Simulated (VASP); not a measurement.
**Cr2O (antifluorite type): single point with PBE**

The system is Cr2O (antifluorite type).

```
Cr O
1.0
     0.00000    2.42765    2.42765
     2.42765    0.00000    2.42765
     2.42765    2.42765    0.00000
Cr O
2 1
Direct
  0.25000 0.25000 0.25000
  0.75000 0.75000 0.75000
  0.00000 0.00000 0.00000
```

- Program: VASP 6.6.1
- Task: single point
- Functional: PBE
- Potentials or basis: VASP PAW PBE potentials, release 64 (Cr_pv, O)
- Cutoff: 600 eV
- k mesh: 19 × 19 × 19
- Occupations: fermi-dirac, width 0.0612256 eV
- Spin: no spin polarisation
- Dipole correction: no
- Further INCAR settings: ALGO = Normal; EDIFF = 1e-06; NBANDS = 22

The pressure is 14.8 GPa. The band gap on the k mesh is zero (bands 15 and 16 overlap by 1.17 eV).

Levels at points of the mesh, in eV from the Fermi level:
```tsv
k point	band 13	band 14	band 15	band 16	band 17	band 18
(0.00, 0.00, 0.00)	-3.28	0.78	0.78	0.78	1.50	1.50
```

Wall time 110 s on 1 thread of AMD EPYC 9R45 96-Core Processor (Zen 5), on a shared host, peak memory 0.24 GiB.

Caveat: the cell stands under pressure; the run has no spin polarisation. With open d or f shells a metallic result of PBE can be an artefact of self-interaction; +U or a hybrid may open a gap.
